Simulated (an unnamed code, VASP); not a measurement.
**One calculation of Co, two programs**

```xyz
2
Lattice="2.3630 0.0000 0.0000 -1.1815 2.0464 0.0000 0.0000 0.0000 4.5023" Properties=species:S:1:pos:R:3 pbc="T T T"
Co    1.1815    0.6821    1.1700
Co    0.0000    1.3643    3.3323
```

Alike in both runs: task single point; functional PBEsol; k mesh 16 × 16 × 9; occupations fermi-dirac, width 0.15 eV; collinear spin.

|  | VASP | unnamed code |
| --- | --- | --- |
| version | VASP 6.6.1 | unnamed code |
| potentials or method | VASP PAW PBE potentials, release 64 (Co), cutoff 600 eV | plane waves, PAW |
| valence electrons in the cell | 18 | 34 |

```tsv
	VASP	unnamed code	unnamed code less VASP
net moment per atom (μB)	1.61	1.62	+0.007
size of the moment on the site where the two differ most (μB)	1.62	1.68	+0.054
```

VASP's potentials were made for PBE, not for PBEsol. Site moments also hang on the region over which each program counts them. The functional is the same, so the differences come from potentials, cutoffs and numerics. VASP's potentials hold 18 valence electrons a cell and the unnamed code's 34, so a difference there can come from the potentials and not from the codes. The unnamed code's warnings: structure snapped to symmetry.

How long it took:

|  | VASP | unnamed code |
| --- | --- | --- |
| wall time | not given | 23 s |
| run on | 1 core | 1 thread |
| processor | virtual AMD Turin | Intel Xeon at 2.3 GHz |
| launch command | `mpirun -np 1 vasp_std > vasp.out` | not recorded |

Each time is that of a single run on a shared host, so it is rough. A time includes anything else that the run computed. The unnamed code was a development build.
